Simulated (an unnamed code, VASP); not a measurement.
## Two plane-wave programs on ZnCd3SO

INCAR

```
SYSTEM = ZnCd3SO
  ALGO = Normal
  EDIFF = 1E-7
  ENCUT = 520
  GGA = PE
  ISIF = 2
  ISMEAR = 0
  ISPIN = 2
  LASPH = .TRUE.
  LCHARG = .FALSE.
  LORBIT = 11
  LREAL = .FALSE.
  LWAVE = .FALSE.
  MAGMOM = 0 0 0 0 0 1
  NBANDS = 43
  NELM = 150
  PREC = Accurate
  SIGMA = 0.1
```

Contents of KPOINTS:

```
k-points
0
G
  6 6 2
  0 0 0
```

The input POSCAR:

```
ZnCd3SO
1.0
    4.2192250900      0.0000000000      0.0000000000
   -2.1096125500      3.6539561200      0.0000000000
    0.0000000000      0.0000000000      7.5491275100
Zn Cd S O
1 3 1 1
Direct
    0.0000000000      0.0000000000      0.8620499800
    0.0000000000      0.0000000000      0.1289185400
    0.3333333300      0.6666666700      0.2697227100
    0.6666666700      0.3333333300      0.2697227100
    0.0000000000      0.0000000000      0.5550737900
    0.0000000000      0.0000000000      0.3239389700
```

Input for the unnamed code:

```yaml
crystal:
  lattice:
    - [4.21922509, 0.0, 0.0]
    - [-2.10961255, 3.65395612, 0.0]
    - [0.0, 0.0, 7.54912751]
  atoms:
    - { symbol: Zn, position: [0.0, 0.0, 0.86204998] }
    - { symbol: Cd, position: [0.0, 0.0, 0.12891854] }
    - { symbol: Cd, position: [0.33333333, 0.66666667, 0.26972271] }
    - { symbol: Cd, position: [0.66666667, 0.33333333, 0.26972271] }
    - { symbol: S, position: [0.0, 0.0, 0.55507379] }
    - { symbol: O, position: [0.0, 0.0, 0.32393897], spin: 1.0 }
basis:
  ecutwfc: 420
kpoints:
  mp_grid: { grid: [6, 6, 2] }
hamiltonian:
  xc: pbe
scf:
  occupations: { method: gaussian, width: 0.1 }
  lower_state_search: "off"
output:
  forces: true
  stress: true
  eigenvalues: true
  populations: true
magnetization:
  spin_polarized: true
```

Alike in both runs: task single point; functional PBE; k mesh 6 × 6 × 2; occupations gaussian, width 0.1 eV; collinear spin.

|  | VASP | unnamed code |
| --- | --- | --- |
| version | VASP 6.6.1 | unnamed code |
| potentials or method | VASP PAW PBE potentials, release 64 (Zn, Cd, S, O) | scalar-relativistic, plane waves, PAW |
| plane-wave cutoff (eV) | 520 | 420 |
| valence electrons in the cell | 60 | 84 |

```csv
,VASP,unnamed code,unnamed code less VASP
gap on the k mesh at the Fermi level (eV),none,none,-
rms of the force components (eV/Å),13.089,11.805,-1.2834
net moment per atom (μB),0.00,0.00,0.000
```

Atom by atom the forces differ by 1.297 eV/Å (rms over components). A gap of «none» marks a metal or a gap that the smearing closes. The functional is the same, so the differences come from potentials, cutoffs and numerics. VASP's potentials hold 60 valence electrons a cell and the unnamed code's 84, so a difference there can come from the potentials and not from the codes. The unnamed code's warnings: seeded moment not kept.

The k mesh is coarse, so the values compare programs but aren't converged.

How long it took:

- unnamed code: 20 s of wall time on 1 thread of an Intel Xeon 6975P-C (Granite Rapids), started by `dft run input.yaml --threads 1 --pin off --max-ram 2560MiB --backend cpu --events-out ev --progress --plain --runs-dir out`.

Each time is that of a single run on a host shared with other jobs, which can slow it. A time includes anything else that the run computed. The unnamed code was a development build. These times show the scale of the cost.
